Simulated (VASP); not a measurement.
Crystal: Ca2Sn2N.

```xyz
5
Lattice="4.2794 0.0000 0.0000 0.0000 6.6463 0.0000 -1.0466 0.0000 4.9465" Properties=species:S:1:pos:R:3 pbc="T T T"
Ca    0.6094    4.8987    0.1213
Ca    0.6094    1.7476    0.1213
Sn    1.0526    0.0000    2.2713
Sn    2.1883    3.3231    1.5158
N     0.7093    0.0000    4.5330
```

The cell was generated, and may not be a known phase.

| Item | Value |
| --- | --- |
| Program | VASP 6.6.1 |
| Task | relaxation of cell and atoms |
| Functional | PBE |
| Potentials or basis | VASP PAW PBE potentials, release 64 (Ca_sv, Sn_d, N) |
| Cutoff | 600 eV |
| k mesh | 4 × 3 × 3 |
| Occupations | gaussian, width 0.2 eV |
| Spin | no spin polarisation |

At the start: pressure 5.6 GPa; volume 28.14 Å³/atom.

Q: Where does the relaxation end?

A: Over 30 steps the energy falls by 914.0 meV/atom and the volume is 23.55 Å³/atom (-16.3 %); space group Pm (No. 6, to 0.1 Å) before, Pmm2 (No. 25, to 0.1 Å).

Step by step:
```tsv
step	energy change (eV)	largest force (eV/Å)	pressure (GPa)	volume (Å³)
1	0.0000	4.8964	5.63	140.69
2	-2.3373	0.7038	-3.01	161.01
3	-2.3399	0.6690	-3.08	161.64
4	-2.6332	1.5359	-0.41	149.14
5	-2.6549	2.2283	0.62	145.65
6	-2.8328	1.7436	0.75	141.58
7	-3.2067	2.2222	2.20	129.33
8	-2.2704	5.1749	14.62	104.73
9	-3.2011	2.8813	3.46	124.93
10	-3.4688	2.6023	2.29	123.66
11	-3.7599	1.6977	0.76	119.36
12	-3.9391	1.3170	0.36	119.88
13	-4.2641	0.6568	0.00	121.38
14	-4.2839	1.2821	0.29	121.93
15	-4.4152	0.6041	-0.42	123.00
16	-4.4243	0.5389	-0.54	123.31
17	-4.4534	0.3256	-0.40	122.22
18	-4.4718	0.2404	0.01	120.36
19	-4.4813	0.2100	0.18	119.97
20	-4.4846	0.2048	0.34	119.60
21	-4.4921	0.1933	-0.13	120.31
22	-4.4960	0.1786	-0.74	121.29
23	-4.5004	0.1763	-0.71	121.12
24	-4.5125	0.1716	-0.61	120.63
25	-4.5317	0.1621	-0.36	119.63
26	-4.5450	0.3799	0.29	117.57
27	-4.5542	0.3505	0.16	117.51
28	-4.5577	0.3412	0.06	117.43
29	-4.5652	0.2069	0.07	117.55
30	-4.5698	0.0164	0.11	117.75
```

Final structure:
```xyz
5
Lattice="3.3682 0.0000 0.3326 0.0000 6.7289 0.0000 -0.4705 0.0000 5.1489" Properties=species:S:1:pos:R:3 pbc="T T T"
Ca   -0.3645    5.1313    4.9518
Ca   -0.3645    1.5975    4.9518
Sn    1.5616    0.0000    2.6193
Sn    1.5537    3.3644    2.4804
N     1.3525    0.0000    4.7498
```

Caveat: the k points lie up to 0.46 Å⁻¹ apart in the final cell, too coarse for converged energies and pressures of a metal; the volume moved by over 15 % at a fixed basis, so the end points are rough.

Timing: the PBE cell relaxation behind this (5 atoms in its input) needed 40 min (wall time) on one MPI rank of virtual AMD Turin. The command was `mpirun -np 1 vasp_std > vasp.out`. The host was shared with other jobs.
